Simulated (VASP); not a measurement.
Set up this calculation in VASP 6.6.1, as the native input.

- Task: single point
- Functional: PBE
- Potentials or basis: VASP PAW PBE potentials, release 64 (Ga_d, As)
- Cutoff: 520 eV
- k mesh: 8 × 8 × 8
- Occupations: fermi-dirac, width 0.02 eV
- Spin: no spin polarisation
- Dipole correction: no
- Further INCAR settings: ALGO = Normal; EDIFF = 1e-06; NBANDS = 16

The structure of GaAs lies in POSCAR:

```
GaAs
1.0
   -0.0270148127      2.8344011337      2.8344011337
    2.8344011337     -0.0270148127      2.8344011337
    2.8344011337      2.8344011337     -0.0270148127
Ga As
1 1
Direct
   -0.0006033459     -0.0006033459     -0.0006033459
    0.2506033459      0.2506033459      0.2506033459
```

This cell differs from its parent crystal: epitaxial 111 strain +1.0%.

The input as run:

INCAR

```
PREC = Accurate
ENCUT = 520
EDIFF = 1E-6
ISMEAR = -1
SIGMA = 0.02
LREAL = False
LASPH = True
NELM = 100
ALGO = Normal
ISIF = 2
LWAVE = False
LCHARG = False
GGA = PE
NBANDS = 16
```

KPOINTS

```
regular mesh
0
Gamma
  8 8 8
```

Potentials or basis: VASP PAW PBE potentials, release 64 (Ga_d, As).

Launch:

```bash
$ cat potpaw_PBE.64/Ga_d/POTCAR potpaw_PBE.64/As/POTCAR > POTCAR
$ mpirun -np 1 vasp_std > vasp.out
```

It gave:

```json
{"Pressure": "1.8 GPa", "Largest force": "0.013 eV/Å", "Band gap on the k mesh": "0.29 eV"}
```

Caveat: the cell differs from its parent crystal (epitaxial 111 strain +1.0%).

Wall time 85 s on 1 thread of Intel Xeon 8259CL (shared host), peak memory 0.2 GiB.
